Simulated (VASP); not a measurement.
# TiB2 (P6/mmm) in VASP: single point with LDA

Aim: the single point of TiB2 with LDA.

Program: VASP 6.6.1. These are calculated values, not measurements. Logs are shortened: lines on timing, memory, paths and dates and some standing lists are left out, and cuts for length are marked.

**1. The cell of the first run**

It takes space group P6/mmm (No. 191, hexagonal). Conventional cell: a = 2.974 Å, b = 2.974 Å, c = 3.138 Å, α = 90.00°, β = 90.00°, γ = 120.00°. Ti (site symmetry 6/mmm) has 12 B at 2.33 Å and 8 Ti at 2.97 to 3.14 Å within 3.2 Å. Within 2.4 Å of B (site symmetry -6m2) lie 3 B at 1.72 Å and 6 Ti at 2.33 Å.

**2. Single point, LDA**

Input file INCAR:

```
SYSTEM = TiB2
PREC = Accurate ; ENCUT = 500
EDIFF = 1E-6 ; ISMEAR = -1
SIGMA = 0.1 ; LREAL = .FALSE.
LASPH = .TRUE. ; NELM = 120
ALGO = Normal ; ISIF = 2
LWAVE = .FALSE. ; LCHARG = .FALSE.
NBANDS = 16 ; GGA_COMPAT = .FALSE.
```

Input file KPOINTS:

```
Automatic mesh
0
G
  16 16 13
  0 0 0
```

Input file POSCAR:

```
TiB2
1.0
    2.9737829766      0.0000000000      0.0000000000
   -1.4868914883      2.5753716030      0.0000000000
    0.0000000000      0.0000000000      3.1383972201
Ti B
1 2
Direct
    0.0000000000      0.0000000000      0.0000000000
    0.3333333333      0.6666666667      0.5000000000
    0.6666666667      0.3333333333      0.5000000000
```

Potentials or basis: VASP PAW LDA potentials, release 64 (Ti_sv, B).

On the command line:

```
> cat potpaw_LDA.64/Ti_sv/POTCAR potpaw_LDA.64/B/POTCAR > POTCAR
> mpirun -np 1 vasp_std > vasp.out
```

OUTCAR:

```text
SYSTEM = TiB2
   PREC = Accurate
   ENCUT = 500
   EDIFF = 1E-6
   ISMEAR = -1
   LREAL = .FALSE.
   LASPH = .TRUE.
   NELM = 120
   ISIF = 2

 ion  position               nearest neighbor table
   1  0.000  0.000  0.000-   2 2.33   3 2.33   2 2.33   3 2.33   2 2.33   2 2.33   3 2.33   3 2.33
                             3 2.33   3 2.33   2 2.33   2 2.33
   2  0.333  0.667  0.500-   3 1.72   3 1.72   3 1.72   1 2.33   1 2.33   1 2.33   1 2.33   1 2.33
                             1 2.33
   3  0.667  0.333  0.500-   2 1.72   2 1.72   2 1.72   1 2.33   1 2.33   1 2.33   1 2.33   1 2.33
                             1 2.33

  LATTYP: Found a hexagonal cell.
 ALAT       =     2.9737829766
 C/A-ratio  =     1.0553551637

  Lattice vectors:

 A1 = (   2.9737829766,   0.0000000000,   0.0000000000)
 A2 = (  -1.4868914883,   2.5753716030,   0.0000000000)
 A3 = (   0.0000000000,   0.0000000000,   3.1383972201)

Analysis of symmetry for initial positions (statically):
=====================================================================
 Subroutine PRICEL returns:
 Original cell was already a primitive cell.

 Routine SETGRP: Setting up the symmetry group for a
 hexagonal supercell.

 Subroutine GETGRP returns: Found 24 space group operations
 (whereof 24 operations were pure point group operations)
 out of a pool of 24 trial point group operations.

The static configuration has the point symmetry D_6h.

Analysis of symmetry for dynamics (positions and initial velocities):
=====================================================================
 Subroutine PRICEL returns:
 Original cell was already a primitive cell.

 Routine SETGRP: Setting up the symmetry group for a
 hexagonal supercell.

 Subroutine GETGRP returns: Found 24 space group operations
 (whereof 24 operations were pure point group operations)
 out of a pool of 24 trial point group operations.

The dynamic configuration has the point symmetry D_6h.

 Subroutine INISYM returns: Found 24 space group operations
 (whereof 24 operations are pure point group operations),
 and found     1 'primitive' translations

----------------------------------------------------------------------------------------

                                     Primitive cell

  volume of cell :      24.0357

  direct lattice vectors                    reciprocal lattice vectors
     2.973782977  0.000000000  0.000000000     0.336272017  0.194146740  0.000000000
    -1.486891488  2.575371603  0.000000000     0.000000000  0.388293479  0.000000000
     0.000000000  0.000000000  3.138397220     0.000000000  0.000000000  0.318633981

  length of vectors
     2.973782977  2.973782977  3.138397220     0.388293479  0.388293479  0.318633981

  position of ions in fractional coordinates (direct lattice)
[... 81 lines left out ...]
   EDIFF  = 0.1E-05   stopping-criterion for ELM
   LREAL  =      F    real-space projection
   EDIFFG = 0.1E-04   stopping-criterion for IOM
   NSW    =      0    number of steps for IOM
   IBRION =     -1    ionic relax: 0-MD 1-quasi-New 2-CG
   NFREE  =      0    steps in history (QN), initial steepest desc. (CG)
   ISIF   =      2    stress and relaxation
   ISYM   =      2    0-nonsym 1-usesym 2-fastsym
   POTIM  = 0.5000    time-step for ionic-motion
   TEBEG  =    0.0;   TEEND  =   0.0 temperature during run
   PSTRESS=    0.0 pullay stress
   NELECT =      18.0000    total number of electrons
   NUPDOWN=      -1.0000    fix difference up-down
   EMIN   =  10.00;   EMAX   =-10.00  energy-range for DOS
   EFERMI =   0.00;   METHOD = LEGACY
   ISMEAR =    -1;   SIGMA  =   0.10  broadening in eV -4-tet -1-fermi 0-gaus
   EFERMI_NEDOS =   21; number of points for ismear=-14 and -15
   IALGO  =     38    algorithm
   IMIX   =      4    mixing-type and parameters
     AMIX     =   0.40;   BMIX     =  1.00
     AMIX_MAG =   1.60;   BMIX_MAG =  1.00
  volume/ion in A,a.u.               =       8.01        54.07
  Fermi-wavevector in a.u.,A,eV,Ry     =   1.486666  2.809391 30.071253  2.210175
  Thomas-Fermi vector in A             =   2.599923
   LORBIT       =      0    0 simple, 1 ext, 2 COOP (PROOUT), +10 PAW based schemes
   GGA     = CA    functional components
   LHFCALC =     F    Hartree Fock is set to
   AEXX    =    0.0000 exact exchange contribution
   IVDW    =     0    specifies the selected vdW correction
   LEPSILON=     F    determine dielectric tensor
   LRPA    =     F    only Hartree local field effects (RPA)
 non-spin polarized calculation
  energy-cutoff  :      500.00
  volume of cell :       24.04
 maximum number of plane-waves:       629
 NGX is ok and might be reduce to    24

 number of electron      18.0000002 magnetization

 Free energy of the ion-electron system (eV)
  ---------------------------------------------------
  ext. energy  EPLUGINS =         0.00000000
  ---------------------------------------------------
  free energy    TOTEN  =       -26.91580467 eV

  energy without entropy =      -26.90508417  energy(sigma->0) =      -26.91044442

 E-fermi :  10.6645     XC(G=0): -13.2702

 val. band max:       10.6446287778   @ k =   0.0625   0.0000   0.2308
 cond. band min:      10.6951389854   @ k =   0.0625   0.0000   0.3846
 fundamental gap:      0.0505102076
 Fermi energy:        10.6645058196

 k-point     1 :       0.0000    0.0000    0.0000
  band No.  band energies     occupation
      1     -45.4108      2.00000
      2     -22.1618      2.00000
      3     -21.8035      2.00000
      4     -21.8035      2.00000
      5      -2.9668      2.00000
      6       7.8636      2.00000
[... 433 lines left out ...]
      3     -22.0823      2.00000
      4     -21.9704      2.00000
      5      -0.3301      2.00000
      6       3.9340      2.00000
[... 8 lines left out ...]
     15      19.8939      0.00000
     16      21.0809      0.00000

 [... further k-points ...]
[... 5 lines left out ...]
  --------------------------------------------------------------------------------------
  -------------------------------------------------------------------------------------
  Total        1.0472116      1.0472116      0.8730069      0.0000000      0.0000000     -0.0000000
  in kB       69.8052281     69.8052281     58.1930578      0.0000000      0.0000000     -0.0000000
  external PRESSURE =      65.9345047 kB  Pullay stress =       0.0000000 kB

 VOLUME and BASIS-vectors are now :
 -----------------------------------------------------------------------------
  energy-cutoff  :      500.00
  volume of cell :       24.04
      direct lattice vectors                 reciprocal lattice vectors
     2.973782977  0.000000000  0.000000000     0.336272017  0.194146740  0.000000000
    -1.486891488  2.575371603  0.000000000     0.000000000  0.388293479  0.000000000
     0.000000000  0.000000000  3.138397220     0.000000000  0.000000000  0.318633981

 POSITION                                       TOTAL-FORCE (eV/Angst)
 -----------------------------------------------------------------------------------
      0.00000      0.00000      0.00000        -0.000000      0.000000     -0.000000
     -0.00000      1.71691      1.56920         0.000000      0.000000     -0.000000
      1.48689      0.85846      1.56920        -0.000000      0.000000      0.000000
 -----------------------------------------------------------------------------------
    total drift:                               -0.000000      0.000000      0.000000

  FREE ENERGIE OF THE ION-ELECTRON SYSTEM (eV)
  ---------------------------------------------------
  free  energy   TOTEN  =       -26.9158046731 eV

  energy  without entropy=      -26.9050841727  energy(sigma->0) =      -26.91044442
```

Wall time 54 s (1 thread of Intel Xeon (Emerald Rapids), shared host); peak memory 0.18 GiB.

Results:

| Item | Value |
| --- | --- |
| Free energy | -26.9158 eV |
| Pressure | 6.6 GPa |
| Band gap on the k mesh | zero (bands 9 and 10 overlap by 0.55 eV) |

Caveat: the cell stands under pressure.

The gap in the log of VASP goes by the Fermi energy; the results here count the filled bands.